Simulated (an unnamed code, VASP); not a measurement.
ZnSe: VASP beside the unnamed code

```xyz
4
Lattice="3.8548 0.0000 0.0000 0.0000 3.8548 0.0000 0.0000 0.0000 5.0875" Properties=species:S:1:pos:R:3 pbc="T T T"
Zn    0.0000    0.0000    0.0000
Zn    1.9274    1.9274    0.0000
Se    0.0000    1.9274    1.2312
Se    1.9274    0.0000    3.8563
```

Alike in both runs: task single point; functional LDA; k mesh 8 × 8 × 6; occupations gaussian, width 0.05 eV; no spin polarisation.

|  | VASP | unnamed code |
| --- | --- | --- |
| version | VASP 6.6.1 | unnamed code |
| potentials or method | VASP PAW LDA potentials, release 64 (Zn, Se) | scalar-relativistic, plane waves, PAW |
| plane-wave cutoff (eV) | 520 | 520 |
| valence electrons in the cell | 36 | 56 |

The unnamed code gave:

```
gap on the k mesh at the Fermi level (eV)                     : 0.95
least direct gap on the mesh (eV)                             : 0.95
pressure (GPa)                                                : 21.8
traceless stress, the component that is largest in VASP (GPa) : -1.36
rms of the force components (eV/Å)                            : 1.634
```

Problem. What did VASP give for the same quantities?

Solution. gap on the k mesh at the Fermi level (eV): 0.95; least direct gap on the mesh (eV): 0.95; pressure (GPa): 22.7; traceless stress, the component that is largest in VASP (GPa): -1.55; rms of the force components (eV/Å): 1.687.

LDA's correlation is that of Perdew and Zunger in VASP and of Perdew and Wang (1992) in the unnamed code. Atom by atom the forces differ by 0.053 eV/Å (rms over components). VASP's potentials hold 36 valence electrons a cell and the unnamed code's 56, so a difference there can come from the potentials and not from the codes.

Time and hardware:

- unnamed code: 10 s of wall time on 1 thread of an Intel Xeon Platinum 8259CL (Skylake/Cascade Lake), started by `dft run input.yaml --threads 1 --pin off --max-ram 2048MiB --backend cpu --events-out ev --progress --plain --runs-dir out`.

Each run was timed once on a shared host, so it is rough. A run may also have computed things that aren't shown. The unnamed code was a development build. These times show the scale of the cost.
